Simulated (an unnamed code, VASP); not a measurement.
## One calculation of ZnPt, two programs

File INCAR:

```
SYSTEM = ZnPt
PREC = Accurate
ENCUT = 400
EDIFF = 1E-8
ISMEAR = -1
SIGMA = 0.05
LREAL = .False.
LASPH = .True.
NELM = 120
ALGO = Normal
ISIF = 2
LWAVE = .False.
LCHARG = .False.
GGA = PS
LEFG = .True.
NBANDS = 18
GGA_COMPAT = .False.
```

KPOINTS

```
Automatic mesh
0
Gamma
  11 11 9
  0 0 0
```

Contents of POSCAR:

```
ZnPt
1.0
    2.8926400000      0.0000000000      0.0000000000
    0.0000000000      2.8926400000      0.0000000000
    0.0000000000      0.0000000000      3.5100000000
Zn Pt
1 1
Direct
    0.5000000000      0.5000000000      0.5000000000
    0.0000000000      0.0000000000      0.0000000000
```

Input for the unnamed code:

```yaml
crystal:
  lattice:
    - [2.89264, 0.0, 0.0]
    - [0.0, 2.89264, 0.0]
    - [0.0, 0.0, 3.51]
  atoms:
    - { symbol: Zn, position: [0.5, 0.5, 0.5] }
    - { symbol: Pt, position: [0.0, 0.0, 0.0] }
kpoints:
  mp_grid: { grid: [11, 11, 9] }
scf:
  occupations: { method: fermi_dirac, width: 0.05 }
hamiltonian:
  xc: pbesol
  pseudopotentials: { kind: all_electron, datasets: crystal }
output:
  forces: true
  stress: true
  eigenvalues: true
  efg: { contact_densities: true }
```

Change from the starting cell: equal xx and yy strain of +1 %.

Alike in both runs: task electric field gradients; functional PBEsol; k mesh 11 × 11 × 9; occupations fermi-dirac, width 0.05 eV; no spin polarisation.

```csv
,VASP,unnamed code
version,VASP 6.6.1,unnamed code
potentials or method,"VASP PAW PBE potentials, release 64 (Zn, Pt), cutoff 400 eV","all-electron PAW with datasets made for the crystal, scalar-relativistic"
```

|  | VASP | unnamed code | unnamed code less VASP |
| --- | --- | --- | --- |
| pressure (GPa) | -9.1 | -9.1 | +0.01 |
| traceless stress, the component that is largest in VASP (GPa) | 0.57 | 0.51 | -0.061 |
| size of Vzz on the site where it differs most (V/Å²) | 174.2 | 157.1 | -17.03 |

VASP's potentials were made for PBE, not for PBEsol. The unnamed code ran all-electron here, and VASP with PAW potentials.

Neither program's run includes spin-orbit coupling.

How long it took:

- unnamed code: 18 s of wall time on 1 thread of an Intel Xeon Platinum 8259CL (Skylake/Cascade Lake), started by `dft run input.yaml --threads 1 --pin off --max-ram 3072MiB --backend cpu --events-out ev --progress --plain --runs-dir out`.

Each time is that of a single run on a shared host, so it is rough. A run may also have computed things that aren't shown. The unnamed code was a development build. These times show the scale of the cost.
